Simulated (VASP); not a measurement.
Input of a VASP 6.6.1 run:

The input INCAR:

```
ALGO = Normal
EDIFF = 1E-6
ENCUT = 600
GGA = PE
GGA_COMPAT = F
ISIF = 2
ISMEAR = 0
LASPH = T
LCHARG = F
LREAL = F
LWAVE = F
NBANDS = 55
NELM = 120
PREC = Accurate
SIGMA = 0.01
```

KPOINTS

```
k-points
0
Gamma
  3 3 3
```

The input POSCAR:

```
Ga2O3
1.0
    6.1070000000     -1.5185500000      0.0000000000
    6.1070000000      1.5185500000      0.0000000000
   -1.3859888959      0.0000000000      5.6300087380
Ga O
4 6
Direct
    0.0905000000      0.0905000000      0.7946000000
    0.9095000000      0.9095000000      0.2054000000
    0.6586600000      0.6586600000      0.3140200000
    0.3413400000      0.3413400000      0.6859800000
    0.1645000000      0.1645000000      0.1098000000
    0.8355000000      0.8355000000      0.8902000000
    0.1733000000      0.1733000000      0.5632000000
    0.8267000000      0.8267000000      0.4368000000
    0.4959000000      0.4959000000      0.2566000000
    0.5041000000      0.5041000000      0.7434000000
```

Potentials or basis: VASP PAW PBE potentials, release 64 (Ga_d, O).

Launch:

```sh
$ cat potpaw_PBE.64/Ga_d/POTCAR potpaw_PBE.64/O/POTCAR > POTCAR
$ mpirun -np 1 vasp_std > vasp.out
```

Estimate the largest force.

0.237 eV/Å.

Predict the pressure.

9.9 GPa.

Predict the band gap on the k mesh.

2.44 eV.

Forces in eV/Å, atoms in the order of the input:
```
Ga   0.116  0.000  0.077
Ga  -0.116  0.000 -0.077
Ga  -0.035  0.000  0.052
Ga   0.035  0.000 -0.052
O    0.211  0.000 -0.108
O   -0.211  0.000  0.108
O   -0.026  0.000 -0.034
O    0.026  0.000  0.034
O    0.177  0.000  0.054
O   -0.177  0.000 -0.054
```

Caveat: the k points lie up to 0.71 Å⁻¹ apart.

Cost: the PBE single point behind this (10 atoms in its input) took 5.3 min of wall time on one MPI rank of Intel Xeon 8259CL. The host was shared, so the time is rough.
